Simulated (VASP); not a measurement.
# TiN (Fm-3m) in VASP: a series of runs

The runs below take TiN through relaxation of cell and atoms, single point, with PBE+D3(BJ).

All numbers are computed with VASP 6.6.1; they aren't measurements. Logs are shortened: lines on timing, memory, paths and dates and some standing lists are left out, and cuts for length are marked.

## Step 1: The cell of the first run

The structure is cubic, space group Fm-3m (No. 225). Conventional cell: a = 4.210 Å, b = 4.210 Å, c = 4.210 Å, α = 90.00°, β = 90.00°, γ = 90.00°. Within 2.8 Å of Ti (site symmetry m-3m) lie 6 N at 2.10 Å. N (site symmetry m-3m) has 6 Ti at 2.10 Å within 2.8 Å.

## Step 2: Relaxation of cell and atoms, PBE+D3(BJ)

The input, INCAR:

```
  ALGO = Normal
  EDIFF = 1E-7
  EDIFFG = -0.002
  ENCUT = 600
  GGA = PE
  GGA_COMPAT = False
  IBRION = 2
  ISIF = 3
  ISMEAR = 0
  IVDW = 12
  LASPH = True
  LCHARG = False
  LREAL = False
  LWAVE = False
  NELM = 120
  NELMIN = 4
  NSW = 100
  PREC = Accurate
  SIGMA = 0.1
```

The input, KPOINTS:

```
k-points
0
Gamma
  18 18 18
```

The input, POSCAR:

```
TiN
1.0
    0.0000000000      2.1050000000      2.1050000000
    2.1050000000      0.0000000000      2.1050000000
    2.1050000000      2.1050000000      0.0000000000
Ti N
1 1
Direct
    0.0000000000      0.0000000000      0.0000000000
    0.5000000000      0.5000000000      0.5000000000
```

Potentials or basis: VASP PAW PBE potentials, release 64 (Ti_sv, N).

On the command line:

```bash
> cat potpaw_PBE.64/Ti_sv/POTCAR potpaw_PBE.64/N/POTCAR > POTCAR
> mpirun -np 1 vasp_std > vasp.out
```

OUTCAR:

```text
EDIFF = 1E-7
   EDIFFG = -0.002
   ENCUT = 600
   GGA = PE
   IBRION = 2
   ISIF = 3
   ISMEAR = 0
   IVDW = 12
   LASPH = True
   LREAL = False
   NELM = 120
   NELMIN = 4
   NSW = 100
   PREC = Accurate
 IVDW          = 12

 ion  position               nearest neighbor table
   1  0.000  0.000  0.000-   2 2.10   2 2.10   2 2.10   2 2.10   2 2.10   2 2.10
   2  0.500  0.500  0.500-   1 2.10   1 2.10   1 2.10   1 2.10   1 2.10   1 2.10

  LATTYP: Found a face centered cubic cell.
 ALAT       =     4.2100000000

  Lattice vectors:

 A1 = (   0.0000000000,   2.1050000000,   2.1050000000)
 A2 = (   2.1050000000,   0.0000000000,   2.1050000000)
 A3 = (   2.1050000000,   2.1050000000,   0.0000000000)

Analysis of symmetry for initial positions (statically):
=====================================================================
 Subroutine PRICEL returns:
 Original cell was already a primitive cell.

 Routine SETGRP: Setting up the symmetry group for a
 face centered cubic supercell.

 Subroutine GETGRP returns: Found 48 space group operations
 (whereof 48 operations were pure point group operations)
 out of a pool of 48 trial point group operations.

The static configuration has the point symmetry O_h .

Analysis of symmetry for dynamics (positions and initial velocities):
=====================================================================
 Subroutine PRICEL returns:
 Original cell was already a primitive cell.

 Routine SETGRP: Setting up the symmetry group for a
 face centered cubic supercell.

 Subroutine GETGRP returns: Found 48 space group operations
 (whereof 48 operations were pure point group operations)
 out of a pool of 48 trial point group operations.

The dynamic configuration has the point symmetry O_h .

 Subroutine INISYM returns: Found 48 space group operations
 (whereof 48 operations are pure point group operations),
 and found     1 'primitive' translations

----------------------------------------------------------------------------------------

                                     Primitive cell

  volume of cell :      18.6546

  direct lattice vectors                    reciprocal lattice vectors
     0.000000000  2.105000000  2.105000000    -0.237529691  0.237529691  0.237529691
     2.105000000  0.000000000  2.105000000     0.237529691 -0.237529691  0.237529691
     2.105000000  2.105000000  0.000000000     0.237529691  0.237529691 -0.237529691

  length of vectors
     2.976919549  2.976919549  2.976919549     0.411413493  0.411413493  0.411413493

  position of ions in fractional coordinates (direct lattice)
     0.000000000  0.000000000  0.000000000
     0.500000000  0.500000000  0.500000000

  ion indices of the primitive-cell ions
   primitive index   ion index
                 1           1
                 2           2

----------------------------------------------------------------------------------------

 KPOINTS: k-points

Automatic generation of k-mesh.
 Grid dimensions read from file:
 generate k-points for:   18   18   18

 Generating k-lattice:

  Cartesian coordinates                     Fractional coordinates (reciprocal lattice)
    -0.013196094  0.013196094  0.013196094     0.055555556  0.000000000  0.000000000
     0.013196094 -0.013196094  0.013196094     0.000000000  0.055555556  0.000000000
     0.013196094  0.013196094 -0.013196094     0.000000000  0.000000000  0.055555556

  Length of vectors
     0.022856305  0.022856305  0.022856305

  Shift w.r.t. Gamma in fractional coordinates (k-lattice)
     0.000000000  0.000000000  0.000000000

 Subroutine IBZKPT returns following result:
 ===========================================

 Found    195 irreducible k-points:

 Following reciprocal coordinates:
            Coordinates               Weight
  0.000000  0.000000  0.000000      1.000000
  0.055556  0.000000  0.000000      8.000000
  0.111111  0.000000  0.000000      8.000000
  0.166667  0.000000  0.000000      8.000000
  0.222222  0.000000  0.000000      8.000000
  0.277778  0.000000  0.000000      8.000000
[... 16 lines left out ...]
 -0.277778  0.055556  0.000000     24.000000
 -0.222222  0.055556  0.000000     24.000000
 [... further k-points ...]
   k-points           NKPTS =    195   k-points in BZ     NKDIM =    195   number of bands    NBANDS=     12
   number of dos      NEDOS =    301   number of ions     NIONS =      2
   total plane-waves  NPLWV =  13824
   dimension x,y,z NGX =    24 NGY =   24 NGZ =   24
   dimension x,y,z NGXF=    48 NGYF=   48 NGZF=   48
   ions per type =               1   1
   NGX,Y,Z   is equivalent  to a cutoff of  13.40, 13.40, 13.40 a.u.
   NGXF,Y,Z  is equivalent  to a cutoff of  26.81, 26.81, 26.81 a.u.
 SYSTEM =  unknown system
   PREC   = accura    normal or accurate (medium, high low for compatibility)
   ISTART =      0    job   : 0-new  1-cont  2-samecut
   ICHARG =      2    charge: 1-file 2-atom 10-const
   ISPIN  =      1    spin polarized calculation?
   LNONCOLLINEAR =      F non collinear calculations
   LSORBIT =      F    spin-orbit coupling
   LASPH  =      T    aspherical Exc in radial PAW
   ENCUT  =  600.0 eV  44.10 Ry    6.64 a.u.   5.95  5.95  5.95*2*pi/ulx,y,z
   NELM   =    120;   NELMIN=  4; NELMDL= -5     # of ELM steps
   EDIFF  = 0.1E-06   stopping-criterion for ELM
   LREAL  =      F    real-space projection
   EDIFFG = -.2E-02   stopping-criterion for IOM
   NSW    =    100    number of steps for IOM
   IBRION =      2    ionic relax: 0-MD 1-quasi-New 2-CG
   NFREE  =      1    steps in history (QN), initial steepest desc. (CG)
   ISIF   =      3    stress and relaxation
   ISYM   =      2    0-nonsym 1-usesym 2-fastsym
   POTIM  = 0.5000    time-step for ionic-motion
   TEBEG  =    0.0;   TEEND  =   0.0 temperature during run
   PSTRESS=    0.0 pullay stress
   NELECT =      17.0000    total number of electrons
   NUPDOWN=      -1.0000    fix difference up-down
   EMIN   =  10.00;   EMAX   =-10.00  energy-range for DOS
   EFERMI =   0.00;   METHOD = LEGACY
   ISMEAR =     0;   SIGMA  =   0.10  broadening in eV -4-tet -1-fermi 0-gaus
   EFERMI_NEDOS =   21; number of points for ismear=-14 and -15
   IALGO  =     38    algorithm
   IMIX   =      4    mixing-type and parameters
     AMIX     =   0.40;   BMIX     =  1.00
     AMIX_MAG =   1.60;   BMIX_MAG =  1.00
  volume/ion in A,a.u.               =       9.33        62.94
  Fermi-wavevector in a.u.,A,eV,Ry     =   1.587190  2.999355 34.275436  2.519173
  Thomas-Fermi vector in A             =   2.686386
   LORBIT       =      0    0 simple, 1 ext, 2 COOP (PROOUT), +10 PAW based schemes
   GGA     = PE    functional components
   LHFCALC =     F    Hartree Fock is set to
   AEXX    =    0.0000 exact exchange contribution
   IVDW    =    12    specifies the selected vdW correction
   LEPSILON=     F    determine dielectric tensor
   LRPA    =     F    only Hartree local field effects (RPA)
 conjugate gradient relaxation of ions
 non-spin polarized calculation
 Gauss-broadening in eV      SIGMA  =   0.10
  energy-cutoff  :      600.00
  volume of cell :       18.65
 maximum number of plane-waves:       636
   NGX = 11   NGY = 11   NGZ = 11

--------------------------------------- Ionic step        1  -------------------------------------------

 number of electron      16.9999999 magnetization

 Free energy of the ion-electron system (eV)
  ---------------------------------------------------
  ext. energy  EPLUGINS =         0.00000000
  ---------------------------------------------------
  free energy    TOTEN  =       -19.62632143 eV

  energy without entropy =      -19.62221582  energy(sigma->0) =      -19.62426862

------------------------ aborting loop because EDIFF is reached ----------------------------------------

 Edisp (eV)   -0.95833

 E8    (eV) :    -0.4046

  FORCE on cell =-STRESS in cart. coord.  units (eV):
  Direction    XX          YY          ZZ          XY          YZ          ZX
  --------------------------------------------------------------------------------------
  -------------------------------------------------------------------------------------
  Total      -0.06756    -0.06756    -0.06756     0.00000     0.00000     0.00000
  in kB      -5.80214    -5.80214    -5.80214     0.00000     0.00000     0.00000
  external pressure =       -5.80 kB  Pullay stress =        0.00 kB

 VOLUME and BASIS-vectors are now :
 -----------------------------------------------------------------------------
  energy-cutoff  :      600.00
  volume of cell :       18.65
      direct lattice vectors                 reciprocal lattice vectors
     0.000000000  2.105000000  2.105000000    -0.237529691  0.237529691  0.237529691
     2.105000000  0.000000000  2.105000000     0.237529691 -0.237529691  0.237529691
     2.105000000  2.105000000  0.000000000     0.237529691  0.237529691 -0.237529691
[... 81 lines left out ...]
 POSITION                                       TOTAL-FORCE (eV/Angst)
 -----------------------------------------------------------------------------------
      0.00000      0.00000      0.00000        -0.000000      0.000000     -0.000000
      2.10369      2.10369      2.10369         0.000000     -0.000000      0.000000
 -----------------------------------------------------------------------------------
    total drift:                                0.000000     -0.000000     -0.000000

  FREE ENERGIE OF THE ION-ELECTRON SYSTEM (eV)
  ---------------------------------------------------
  free  energy   TOTEN  =       -20.5847106717 eV

  energy  without entropy=      -20.5806169751  energy(sigma->0) =      -20.58266382

--------------------------------------- Ionic step        4  -------------------------------------------

 number of electron      16.9999999 magnetization

 Free energy of the ion-electron system (eV)
  ---------------------------------------------------
  ext. energy  EPLUGINS =         0.00000000
  ---------------------------------------------------
  free energy    TOTEN  =       -19.62467227 eV

  energy without entropy =      -19.62057771  energy(sigma->0) =      -19.62262499

 E-fermi :  11.7834     XC(G=0): -13.1545

 val. band max:       11.7502622921   @ k =  -0.1667   0.1111   0.0000
 cond. band min:      11.7894265291   @ k =   0.1111   0.0556   0.0000
 fundamental gap:      0.0391642370
 Fermi energy:        11.7833624127

 k-point     1 :       0.0000    0.0000    0.0000
  band No.  band energies     occupation
      1     -46.0546      2.00000
      2     -22.0161      2.00000
      3     -22.0161      2.00000
      4     -22.0161      2.00000
      5      -5.4726      2.00000
      6       9.7035      2.00000
      7       9.7035      2.00000
      8       9.7035      2.00000
      9      11.1448      2.00000
     10      11.1448      2.00000
     11      11.1448      2.00000
     12      12.3811      0.00000

 k-point     2 :       0.0556    0.0000    0.0000
  band No.  band energies     occupation
      1     -46.0514      2.00000
      2     -22.0386      2.00000
      3     -22.0179      2.00000
      4     -22.0179      2.00000
      5      -5.4097      2.00000
      6       9.3310      2.00000
      7       9.4229      2.00000
      8       9.4229      2.00000
      9      11.2433      2.00000
     10      11.2433      2.00000
     11      11.3440      2.00000
     12      12.6680      0.00000
[... 316 lines left out ...]
 k-point    24 :      -0.2222    0.0556    0.0000
  band No.  band energies     occupation
      1     -46.0020      2.00000
      2     -22.3584      2.00000
      3     -22.0682      2.00000
      4     -22.0356      2.00000
      5      -4.3912      2.00000
      6       6.2150      2.00000
      7       7.2767      2.00000
      8       7.5990      2.00000
      9      12.0237      0.00068
     10      12.2414      0.00000
     11      12.7422      0.00000
     12      14.8144      0.00000

 [... further k-points ...]

------------------------ aborting loop because EDIFF is reached ----------------------------------------

 Edisp (eV)   -0.96004

 E8    (eV) :    -0.4054

  FORCE on cell =-STRESS in cart. coord.  units (eV):
  Direction    XX          YY          ZZ          XY          YZ          ZX
  --------------------------------------------------------------------------------------
  -------------------------------------------------------------------------------------
  Total      -0.00209    -0.00209    -0.00209     0.00000     0.00000     0.00000
  in kB      -0.18020    -0.18020    -0.18020     0.00000     0.00000     0.00000
  external pressure =       -0.18 kB  Pullay stress =        0.00 kB

 VOLUME and BASIS-vectors are now :
 -----------------------------------------------------------------------------
  energy-cutoff  :      600.00
  volume of cell :       18.62
      direct lattice vectors                 reciprocal lattice vectors
     0.000000000  2.103800696  2.103800696    -0.237665099  0.237665099  0.237665099
     2.103800696  0.000000000  2.103800696     0.237665099 -0.237665099  0.237665099
     2.103800696  2.103800696  0.000000000     0.237665099  0.237665099 -0.237665099

 POSITION                                       TOTAL-FORCE (eV/Angst)
 -----------------------------------------------------------------------------------
      0.00000      0.00000      0.00000        -0.000000     -0.000000     -0.000000
      2.10380      2.10380      2.10380         0.000000      0.000000      0.000000
 -----------------------------------------------------------------------------------
    total drift:                                0.000000     -0.000000     -0.000000

  FREE ENERGIE OF THE ION-ELECTRON SYSTEM (eV)
  ---------------------------------------------------
  free  energy   TOTEN  =       -20.5847102837 eV

  energy  without entropy=      -20.5806157185  energy(sigma->0) =      -20.58266300

 reached required accuracy - stopping structural energy minimisation
```

Wall time 77 s (1 thread of Intel Xeon (Emerald Rapids), shared host); peak memory 0.2 GiB.

What came out:

| Item | Value |
| --- | --- |
| Free energy | -20.5847 eV |
| Relaxed volume | 9.31 Å³/atom |
| Relaxed cell | a = 2.975 Å, b = 2.975 Å, c = 2.975 Å, α = 60.00°, β = 60.00°, γ = 60.00° |
| Space group after relaxing (to 0.1 Å) | Fm-3m (No. 225) |
| Energy gained by relaxing | 0.0 meV/atom |
| Ionic steps | 4 |
| Pressure after relaxing | 0.0 GPa |
| Band gap on the k mesh | zero (an odd number of electrons rules out a gap without spin polarisation) |
| Dispersion energy per atom | -0.480 eV |

Final structure:
```yaml
crystal:
  lattice:
    - [0.00000, 2.10380, 2.10380]
    - [2.10380, 0.00000, 2.10380]
    - [2.10380, 2.10380, 0.00000]
  atoms:
    - { symbol: Ti, position: [0.00000, 0.00000, 0.00000] }
    - { symbol: N, position: [0.50000, 0.50000, 0.50000] }
```

Caveat: an odd number of electrons without spin polarisation forces a metal; a magnetic or distorted state may lie lower.

## Step 3: Single point, PBE+D3(BJ)

The input, INCAR:

```
SYSTEM = TiN
PREC = Accurate
ENCUT = 600
EDIFF = 1E-6
ISMEAR = 0
SIGMA = 0.1
LREAL = .False.
LASPH = .True.
NELM = 120
ALGO = Normal
ISIF = 2
LWAVE = .False.
LCHARG = .True.
GGA = PE
IVDW = 12
LELF = .True.
LVHAR = .True.
NBANDS = 16
GGA_COMPAT = .False.
```

The input, KPOINTS:

```
regular mesh
0
Gamma
  8 8 8
  0 0 0
```

POSCAR is that of step 2.

Potentials or basis: VASP PAW PBE potentials, release 64 (Ti_sv, N).

On the command line:

```bash
> cat potpaw_PBE.64/Ti_sv/POTCAR potpaw_PBE.64/N/POTCAR > POTCAR
> mpirun -np 1 vasp_std > vasp.out
```

OUTCAR:

```text
SYSTEM = TiN
   PREC = Accurate
   ENCUT = 600
   EDIFF = 1E-6
   ISMEAR = 0
   LREAL = .False.
   LASPH = .True.
   NELM = 120
   ISIF = 2
   GGA = PE
   IVDW = 12
 IVDW          = 12

 ion  position               nearest neighbor table
   1  0.000  0.000  0.000-   2 2.10   2 2.10   2 2.10   2 2.10   2 2.10   2 2.10
   2  0.500  0.500  0.500-   1 2.10   1 2.10   1 2.10   1 2.10   1 2.10   1 2.10

  LATTYP: Found a face centered cubic cell.
 ALAT       =     4.2100000000

  Lattice vectors:

 A1 = (   0.0000000000,   2.1050000000,   2.1050000000)
 A2 = (   2.1050000000,   0.0000000000,   2.1050000000)
 A3 = (   2.1050000000,   2.1050000000,   0.0000000000)

[... 640 lines left out ...]

 Edisp (eV)   -0.95833

 E8    (eV) :    -0.4046

  FORCE on cell =-STRESS in cart. coord.  units (eV):
  Direction    XX          YY          ZZ          XY          YZ          ZX
  --------------------------------------------------------------------------------------
  -------------------------------------------------------------------------------------
  Total      -0.04205    -0.04205    -0.04205     0.00000    -0.00000     0.00000
  in kB      -3.61133    -3.61133    -3.61133     0.00000    -0.00000     0.00000
  external pressure =       -3.61 kB  Pullay stress =        0.00 kB

 VOLUME and BASIS-vectors are now :
 -----------------------------------------------------------------------------
  energy-cutoff  :      600.00
  volume of cell :       18.65
      direct lattice vectors                 reciprocal lattice vectors
     0.000000000  2.105000000  2.105000000    -0.237529691  0.237529691  0.237529691
     2.105000000  0.000000000  2.105000000     0.237529691 -0.237529691  0.237529691
     2.105000000  2.105000000  0.000000000     0.237529691  0.237529691 -0.237529691

 POSITION                                       TOTAL-FORCE (eV/Angst)
 -----------------------------------------------------------------------------------
      0.00000      0.00000      0.00000        -0.000000      0.000000      0.000000
      2.10500      2.10500      2.10500         0.000000      0.000000     -0.000000
 -----------------------------------------------------------------------------------
    total drift:                                0.000000     -0.000000     -0.000000

  FREE ENERGIE OF THE ION-ELECTRON SYSTEM (eV)
  ---------------------------------------------------
  free  energy   TOTEN  =       -20.5734774044 eV

  energy  without entropy=      -20.5649388179  energy(sigma->0) =      -20.56920811
```

OSZICAR:

```text
N       E                     dE             d eps       ncg     rms          rms(c)
DAV:   1     0.143604477083E+03    0.14360E+03   -0.91124E+03   928   0.141E+03
DAV:   2    -0.161759310603E+02   -0.15978E+03   -0.14928E+03  1032   0.375E+02
DAV:   3    -0.245484926354E+02   -0.83726E+01   -0.82945E+01  1200   0.897E+01
DAV:   4    -0.247606628361E+02   -0.21217E+00   -0.21201E+00  1128   0.130E+01
DAV:   5    -0.247657452585E+02   -0.50824E-02   -0.50824E-02  1080   0.183E+00    0.187E+01
DAV:   6    -0.199746531233E+02    0.47911E+01   -0.12811E+01  1232   0.545E+01    0.686E+00
DAV:   7    -0.196479710885E+02    0.32668E+00   -0.15477E+00  1112   0.162E+01    0.515E+00
DAV:   8    -0.198344509044E+02   -0.18648E+00   -0.92192E-01  1240   0.145E+01    0.597E+00
DAV:   9    -0.196251635054E+02    0.20929E+00   -0.27396E-01  1072   0.842E+00    0.162E+00
DAV:  10    -0.196185132757E+02    0.66502E-02   -0.27961E-02  1152   0.192E+00    0.475E-01
DAV:  11    -0.196151559798E+02    0.33573E-02   -0.47107E-03  1400   0.933E-01    0.151E-01
DAV:  12    -0.196151424339E+02    0.13546E-04   -0.39964E-04  1040   0.188E-01    0.319E-02
DAV:  13    -0.196151501860E+02   -0.77521E-05   -0.31627E-05  1072   0.635E-02    0.203E-02
DAV:  14    -0.196151487207E+02    0.14653E-05   -0.41385E-06  1088   0.240E-02    0.105E-02
DAV:  15    -0.196151485042E+02    0.21641E-06   -0.12522E-06   784   0.158E-02
   1 F= -.20573477E+02 E0= -.20569208E+02  d E =-.853859E-02
```

stdout:

```text
POSCAR found type information on POSCAR TiN
 POSCAR found :  2 types and       2 ions
 scaLAPACK will be used
 LDA part: xc-table for (Slater+PW92), standard interpolation
 POSCAR, INCAR and KPOINTS ok, starting setup
 FFT: planning ... GRIDC
 FFT: planning ... GRID_SOFT
 FFT: planning ... GRID
 WAVECAR not read
 entering main loop
```

Wall time 8.3 s (1 thread of Intel Xeon 8481C, shared host); peak memory 0.15 GiB.

Results:

* Free energy: -20.5735 eV
* Pressure: -0.4 GPa
* Band gap on the k mesh: zero (an odd number of electrons rules out a gap without spin polarisation)
* Dispersion energy per atom: -0.479 eV

Levels at points of the mesh, in eV from the Fermi level:
```csv
k point,band 7,band 8,band 9,band 10,band 11,band 12
"(0.00, 0.00, 0.00)",-2.10,-2.10,-0.65,-0.65,-0.65,0.59
"(0.50, 0.00, 0.00)",-5.62,-5.62,1.73,1.73,2.42,5.89
"(0.50, 0.50, 0.00)",-3.29,-3.29,-3.18,1.68,2.46,2.46
```

Caveat: an odd number of electrons without spin polarisation forces a metal; a magnetic or distorted state may lie lower.

The gap in the log of VASP goes by the Fermi energy; the results here count the filled bands.